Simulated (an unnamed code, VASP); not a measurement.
In2SbAs in VASP and in the unnamed code

```
As In Sb
1.0
     4.52680    0.00000    0.00000
     0.00000    4.52680    0.00000
     0.00000    0.00000    6.39583
As In Sb
1 2 1
Direct
  0.00000 0.00000 0.00000
  0.00000 0.50000 0.76687
  0.50000 0.00000 0.23313
  0.50000 0.50000 0.50000
```

Alike in both runs: task single point; functional r2SCAN; k mesh 6 × 6 × 4; occupations fermi-dirac, width 0.02 eV; no spin polarisation.

|  | VASP | unnamed code |
| --- | --- | --- |
| version | VASP 6.6.1 | unnamed code |
| potentials or method | VASP PAW PBE potentials, release 64 (As, In_d, Sb) | plane waves, PAW |
| plane-wave cutoff (eV) | 520 | 500 |
| valence electrons in the cell | 36 | 56 |

VASP gave:

| Quantity | Value |
| --- | --- |
| pressure (GPa) | -1.4 |
| rms of the force components (eV/Å) | 0.007 |

Task: Estimate the unnamed code's values.

Result: Pressure (GPa): -1.4; rms of the force components (eV/Å): 0.008.

VASP's potentials were made for PBE, not for r2SCAN. VASP's potentials hold 36 valence electrons a cell and the unnamed code's 56, so a difference there can come from the potentials and not from the codes.

Spin-orbit coupling is off throughout.

Cost of the runs:

|  | VASP | unnamed code |
| --- | --- | --- |
| wall time | not given | 28 s |
| run on | 1 core | 2 threads |
| processor | Intel Xeon 6975P-C (Granite Rapids) | Arm Neoverse N1 |
| launch command | `mpirun -np 1 vasp_std > vasp.out` | `dft run input.yaml --threads 2 --pin off --max-ram 2764MiB --backend cpu --events-out ev --progress --plain --runs-dir out` |

Each run was timed once on a host shared with other jobs, which can slow it. A run may also have computed things that aren't shown. The unnamed code was a development build. These times show the scale of the cost.
